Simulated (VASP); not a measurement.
# Be2P (Fm-3m) in VASP: single point with r2SCAN

Aim: the single point of Be2P with r2SCAN.

Program: VASP 6.6.1. These are calculated values, not measurements. Logs are shortened: lines on timing, memory, paths and dates and some standing lists are left out, and cuts for length are marked.

## 1. The cell of the first run

It takes space group Fm-3m (No. 225, cubic). Conventional cell: a = 4.872 Å, b = 4.872 Å, c = 4.872 Å, α = 90.00°, β = 90.00°, γ = 90.00°. Be (site symmetry -43m) has 4 P at 2.11 Å and 6 Be at 2.44 Å within 2.8 Å. P (site symmetry m-3m) has 8 Be at 2.11 Å within 2.8 Å.

## 2. Single point, r2SCAN

Contents of POSCAR:

```
Be2P
1.0
    0.0000000000      2.4360140000      2.4360140000
    2.4360140000      0.0000000000      2.4360140000
    2.4360140000      2.4360140000      0.0000000000
Be P
2 1
Direct
    0.2500000000      0.2500000000      0.2500000000
    0.7500000000      0.7500000000      0.7500000000
    0.0000000000      0.0000000000      0.0000000000
```

Contents of INCAR.step1:

```
SYSTEM = Be2P
PREC     = Accurate       ! precision mode
ENCUT    = 660            ! plane-wave cutoff, eV
ISMEAR   = -5             ! smearing method
SIGMA    = 0.1            ! smearing width, eV
LREAL    = .FALSE.        ! projectors in reciprocal space
LASPH    = .TRUE.         ! aspherical terms in the spheres
NELM     = 120            ! most SCF steps
NBANDS   = 12             ! bands
GGA      = PE             ! functional
ALGO     = Normal         ! electronic algorithm
EDIFF    = 1E-5           ! SCF threshold, eV
LWAVE    = .TRUE.         ! write WAVECAR
LCHARG   = .FALSE.        ! write CHGCAR
GGA_COMPAT= .FALSE.
```

Contents of INCAR.step2:

```
SYSTEM = Be2P
PREC     = Accurate       ! precision mode
ENCUT    = 660            ! plane-wave cutoff, eV
EDIFF    = 1E-6           ! SCF threshold, eV
ISMEAR   = -5             ! smearing method
SIGMA    = 0.1            ! smearing width, eV
LREAL    = .FALSE.        ! projectors in reciprocal space
LASPH    = .TRUE.         ! aspherical terms in the spheres
NELM     = 120            ! most SCF steps
ALGO     = Normal         ! electronic algorithm
ISIF     = 2              ! what is computed and relaxed
LWAVE    = .FALSE.        ! write WAVECAR
LCHARG   = .FALSE.        ! write CHGCAR
METAGGA  = R2SCAN         ! meta-GGA
LMIXTAU  = .TRUE.       
NBANDS   = 12             ! bands
ISTART   = 1            
GGA_COMPAT= .FALSE.
```

Contents of KPOINTS:

```
Automatic mesh
0
G
  9 9 9
  0 0 0
```

Potentials or basis: VASP PAW PBE potentials, release 64 (Be, P).

On the command line:

```sh
$ cat potpaw_PBE.64/Be/POTCAR potpaw_PBE.64/P/POTCAR > POTCAR
$ cp INCAR.step1 INCAR
$ mpirun -np 1 vasp_std > vasp.out
$ cp INCAR.step2 INCAR
$ mpirun -np 1 vasp_std > vasp.out
```

OUTCAR:

```text
SYSTEM = Be2P
   PREC = Accurate
   ENCUT = 660
   EDIFF = 1E-6
   ISMEAR = -5
   LREAL = .FALSE.
   LASPH = .TRUE.
   NELM = 120
   ISIF = 2
   METAGGA = R2SCAN
   ISTART = 1

 ion  position               nearest neighbor table
   1  0.250  0.250  0.250-   3 2.11   3 2.11   3 2.11   3 2.11
   2  0.750  0.750  0.750-   3 2.11   3 2.11   3 2.11   3 2.11
   3  0.000  0.000  0.000-   2 2.11   2 2.11   2 2.11   1 2.11   2 2.11   1 2.11   1 2.11   1 2.11

  LATTYP: Found a face centered cubic cell.
 ALAT       =     4.8720280000

  Lattice vectors:

 A1 = (   0.0000000000,   2.4360140000,   2.4360140000)
 A2 = (   2.4360140000,   0.0000000000,   2.4360140000)
 A3 = (   2.4360140000,   2.4360140000,   0.0000000000)

Analysis of symmetry for initial positions (statically):
=====================================================================
 Subroutine PRICEL returns:
 Original cell was already a primitive cell.

 Routine SETGRP: Setting up the symmetry group for a
 face centered cubic supercell.

 Subroutine GETGRP returns: Found 48 space group operations
 (whereof 48 operations were pure point group operations)
 out of a pool of 48 trial point group operations.

The static configuration has the point symmetry O_h .

Analysis of symmetry for dynamics (positions and initial velocities):
=====================================================================
 Subroutine PRICEL returns:
 Original cell was already a primitive cell.

 Routine SETGRP: Setting up the symmetry group for a
 face centered cubic supercell.

 Subroutine GETGRP returns: Found 48 space group operations
 (whereof 48 operations were pure point group operations)
 out of a pool of 48 trial point group operations.

The dynamic configuration has the point symmetry O_h .

 Subroutine INISYM returns: Found 48 space group operations
 (whereof 48 operations are pure point group operations),
 and found     1 'primitive' translations

----------------------------------------------------------------------------------------

                                     Primitive cell

  volume of cell :      28.9114

  direct lattice vectors                    reciprocal lattice vectors
     0.000000000  2.436014000  2.436014000    -0.205253336  0.205253336  0.205253336
     2.436014000  0.000000000  2.436014000     0.205253336 -0.205253336  0.205253336
     2.436014000  2.436014000  0.000000000     0.205253336  0.205253336 -0.205253336

  length of vectors
     3.445044037  3.445044037  3.445044037     0.355509206  0.355509206  0.355509206

  position of ions in fractional coordinates (direct lattice)
     0.250000000  0.250000000  0.250000000
     0.750000000  0.750000000  0.750000000
     0.000000000  0.000000000  0.000000000

  ion indices of the primitive-cell ions
   primitive index   ion index
                 1           1
                 2           2
                 3           3

----------------------------------------------------------------------------------------

 KPOINTS: Automatic mesh

Automatic generation of k-mesh.
 Grid dimensions read from file:
 generate k-points for:    9    9    9

 Generating k-lattice:

  Cartesian coordinates                     Fractional coordinates (reciprocal lattice)
    -0.022805926  0.022805926  0.022805926     0.111111111  0.000000000  0.000000000
     0.022805926 -0.022805926  0.022805926     0.000000000  0.111111111  0.000000000
     0.022805926  0.022805926 -0.022805926     0.000000000  0.000000000  0.111111111

  Length of vectors
     0.039501023  0.039501023  0.039501023

  Shift w.r.t. Gamma in fractional coordinates (k-lattice)
     0.000000000  0.000000000  0.000000000

 TETIRR: Found    115 inequivalent tetrahedra from     4374

 Subroutine IBZKPT returns following result:
 ===========================================

 Found     35 irreducible k-points:

 Following reciprocal coordinates:
            Coordinates               Weight
  0.000000  0.000000  0.000000      1.000000
  0.111111  0.000000  0.000000      8.000000
  0.222222  0.000000  0.000000      8.000000
  0.333333  0.000000  0.000000      8.000000
  0.444444  0.000000  0.000000      8.000000
  0.111111  0.111111  0.000000      6.000000
[... 16 lines left out ...]
 -0.333333  0.333333  0.000000     12.000000
  0.444444  0.444444  0.000000      6.000000
 [... further k-points ...]
   k-points           NKPTS =     35   k-points in BZ     NKDIM =     35   number of bands    NBANDS=     12
   number of dos      NEDOS =    301   number of ions     NIONS =      3
   total plane-waves  NPLWV =  27000
   dimension x,y,z NGX =    30 NGY =   30 NGZ =   30
   dimension x,y,z NGXF=    60 NGYF=   60 NGZF=   60
   ions per type =               2   1
   NGX,Y,Z   is equivalent  to a cutoff of  14.48, 14.48, 14.48 a.u.
   NGXF,Y,Z  is equivalent  to a cutoff of  28.95, 28.95, 28.95 a.u.
 SYSTEM =  Be2P
   PREC   = accura    normal or accurate (medium, high low for compatibility)
   ISTART =      1    job   : 0-new  1-cont  2-samecut
   ICHARG =      0    charge: 1-file 2-atom 10-const
   ISPIN  =      1    spin polarized calculation?
   LNONCOLLINEAR =      F non collinear calculations
   LSORBIT =      F    spin-orbit coupling
   LASPH  =      T    aspherical Exc in radial PAW
   ENCUT  =  660.0 eV  48.51 Ry    6.96 a.u.   7.22  7.22  7.22*2*pi/ulx,y,z
   NELM   =    120;   NELMIN=  2; NELMDL=  0     # of ELM steps
   EDIFF  = 0.1E-05   stopping-criterion for ELM
   LREAL  =      F    real-space projection
   EDIFFG = 0.1E-04   stopping-criterion for IOM
   NSW    =      0    number of steps for IOM
   IBRION =     -1    ionic relax: 0-MD 1-quasi-New 2-CG
   NFREE  =      0    steps in history (QN), initial steepest desc. (CG)
   ISIF   =      2    stress and relaxation
   ISYM   =      2    0-nonsym 1-usesym 2-fastsym
   POTIM  = 0.5000    time-step for ionic-motion
   TEBEG  =    0.0;   TEEND  =   0.0 temperature during run
   PSTRESS=    0.0 pullay stress
   NELECT =       9.0000    total number of electrons
   NUPDOWN=      -1.0000    fix difference up-down
   EMIN   =  10.00;   EMAX   =-10.00  energy-range for DOS
   EFERMI =   0.00;   METHOD = LEGACY
   ISMEAR =    -5;   SIGMA  =   0.10  broadening in eV -4-tet -1-fermi 0-gaus
   EFERMI_NEDOS =   21; number of points for ismear=-14 and -15
   IALGO  =     38    algorithm
   IMIX   =      4    mixing-type and parameters
     AMIX     =   0.40;   BMIX     =  1.00
     AMIX_MAG =   1.60;   BMIX_MAG =  1.00
  volume/ion in A,a.u.               =       9.64        65.03
  Fermi-wavevector in a.u.,A,eV,Ry     =   1.109513  2.096676 16.749044  1.231020
  Thomas-Fermi vector in A             =   2.246054
   LORBIT       =      0    0 simple, 1 ext, 2 COOP (PROOUT), +10 PAW based schemes
   METAGGA = R2SCAN    functional components
   LHFCALC =     F    Hartree Fock is set to
   AEXX    =    0.0000 exact exchange contribution
   IVDW    =     0    specifies the selected vdW correction
   LEPSILON=     F    determine dielectric tensor
   LRPA    =     F    only Hartree local field effects (RPA)
 non-spin polarized calculation
 Fermi weights with tetrahedron method with Bloechl corrections
  energy-cutoff  :      660.00
  volume of cell :       28.91
 maximum number of plane-waves:      1139
 NGX is ok and might be reduce to    30

 number of electron       9.0000000 magnetization

 Free energy of the ion-electron system (eV)
  ---------------------------------------------------
  ext. energy  EPLUGINS =         0.00000000
  ---------------------------------------------------
  free energy    TOTEN  =       -16.59310271 eV

  energy without entropy =      -16.59310271  energy(sigma->0) =      -16.59310271

 E-fermi :  10.1702     XC(G=0): -11.5552

 val. band max:       10.1002410609   @ k =   0.4444   0.3333   0.1111
 cond. band min:       9.9068494577   @ k =   0.1111   0.0000   0.0000
 fundamental gap:     -0.1933916032
 Fermi energy:        10.1702473520

 k-point     1 :       0.0000    0.0000    0.0000
  band No.  band energies     occupation
      1      -7.1526      2.00000
      2       7.7073      2.00000
      3       7.7073      2.00000
      4       7.7073      2.00000
      5       9.2169      2.00000
      6       9.2169      2.37077
      7       9.2169      2.10051
      8      14.8277      0.00000
      9      17.9576      0.00000
     10      17.9576      0.00000
     11      18.4747      0.00000
     12      18.4747      0.00000

 k-point     2 :       0.1111    0.0000    0.0000
  band No.  band energies     occupation
      1      -6.9712      2.00000
      2       5.7931      2.00000
      3       7.1402      2.00000
      4       7.1402      2.00000
      5       9.9068      1.96761
      6       9.9068      0.74468
      7      10.4513      0.08874
      8      15.3940      0.00000
      9      16.3040      0.00000
     10      16.3040      0.00000
     11      18.7950      0.00000
     12      20.5837      0.00000

 k-point     3 :       0.2222    0.0000    0.0000
  band No.  band energies     occupation
      1      -6.4406      2.00000
      2       3.2551      2.00000
      3       6.4123      2.00000
      4       6.4123      2.00000
      5      10.6272      0.08545
      6      10.6272      0.00844
      7      11.2741      0.00000
      8      15.7462      0.00000
      9      15.7462      0.00000
     10      16.3725      0.00000
     11      19.6232      0.00000
     12      21.9039      0.00000

 k-point     4 :       0.3333    0.0000    0.0000
  band No.  band energies     occupation
      1      -5.6272      2.00000
      2       0.9952      2.00000
      3       5.9199      2.00000
      4       5.9199      2.00000
      5      10.5324     -0.08127
      6      10.5324      0.00000
      7      11.5974      0.00000
      8      16.8976      0.00000
      9      17.0259      0.00000
     10      17.0259      0.00000
     11      20.6190      0.00000
     12      24.5474      0.00000

 k-point     5 :       0.4444    0.0000    0.0000
  band No.  band energies     occupation
      1      -4.8070      2.00000
      2      -0.5706      2.00000
      3       5.6832      2.00000
      4       5.6832      2.00000
      5      10.2332      0.13641
      6      10.2332      0.00000
      7      11.7129      0.00000
      8      17.0778      0.00000
      9      19.4961      0.00000
     10      19.4961      0.00000
     11      21.9813      0.00000
     12      22.5349      0.00000
[... 228 lines left out ...]
      1      -4.4340      2.00000
      2       1.3251      2.00000
      3       2.7659      2.00000
      4       3.3441      2.00000
      5       9.0929      2.05412
      6      10.0174      1.01838
      7      16.1697      0.00000
      8      16.6008      0.00000
      9      21.6305      0.00000
     10      22.3525      0.00000
     11      22.8168      0.00000
     12      22.8857      0.00000

 k-point    22 :      -0.4444    0.3333    0.0000
  band No.  band energies     occupation
      1      -3.8572      2.00000
      2       0.6231      2.00000
      3       1.6678      2.00000
      4       3.5201      2.00000
      5       9.2149      2.23389
      6      12.1624     -0.14493
      7      15.6012      0.00000
      8      16.8448      0.00000
      9      19.0457      0.00000
     10      20.1883      0.00000
     11      22.1097      0.00000
     12      24.9268      0.00000

 k-point    23 :      -0.3333    0.3333    0.0000
  band No.  band energies     occupation
      1      -3.9193      2.00000
      2       0.5992      2.00000
      3       1.2889      2.00000
      4       4.0775      2.00000
      5       9.6194      1.85254
      6      14.5029      0.00000
      7      14.9931      0.00000
      8      16.4947      0.00000
      9      16.6954      0.00000
     10      17.9344      0.00000
     11      21.5808      0.00000
     12      25.7966      0.00000

 k-point    24 :       0.4444    0.4444    0.0000
  band No.  band energies     occupation
      1      -3.9891      2.00000
      2       0.6718      2.00000
      3       3.0044      2.00000
      4       3.0044      2.00000
      5       8.5309      2.00000
      6       9.1290      2.00000
      7      17.9665      0.00000
      8      17.9665      0.00000
      9      22.3778      0.00000
     10      22.3778      0.00000
     11      22.4494      0.00000
     12      23.3925      0.00000

 [... further k-points ...]
[... 5 lines left out ...]
  --------------------------------------------------------------------------------------
  -------------------------------------------------------------------------------------
  Total        4.8840861      4.8840861      4.8840861      0.0000000      0.0000000     -0.0000000
  in kB      270.6602986    270.6602986    270.6602986      0.0000000      0.0000000     -0.0000000
  external PRESSURE =     270.6602986 kB  Pullay stress =       0.0000000 kB

 VOLUME and BASIS-vectors are now :
 -----------------------------------------------------------------------------
  energy-cutoff  :      660.00
  volume of cell :       28.91
      direct lattice vectors                 reciprocal lattice vectors
     0.000000000  2.436014000  2.436014000    -0.205253336  0.205253336  0.205253336
     2.436014000  0.000000000  2.436014000     0.205253336 -0.205253336  0.205253336
     2.436014000  2.436014000  0.000000000     0.205253336  0.205253336 -0.205253336

 POSITION                                       TOTAL-FORCE (eV/Angst)
 -----------------------------------------------------------------------------------
      1.21801      1.21801      1.21801        -0.000000     -0.000000     -0.000000
      3.65402      3.65402      3.65402         0.000000      0.000000      0.000000
      0.00000      0.00000      0.00000         0.000000     -0.000000     -0.000000
 -----------------------------------------------------------------------------------
    total drift:                                0.000000     -0.000000     -0.000000

  FREE ENERGIE OF THE ION-ELECTRON SYSTEM (eV)
  ---------------------------------------------------
  free  energy   TOTEN  =       -16.5931027144 eV

  energy  without entropy=      -16.5931027144  energy(sigma->0) =      -16.59310271
```

Wall time 72 s (1 thread of Intel Xeon 8481C, shared host); peak memory 0.17 GiB.

Results:

```
Free energy            : -16.5931 eV
Pressure               : 27.1 GPa
Band gap on the k mesh : zero (an odd number of electrons rules out a gap without spin polarisation)
```

Caveat: the cell stands under pressure; the PAW data sets were made with another functional, which shifts forces and pressure a little; tetrahedron occupations give inexact forces and stress in metals.
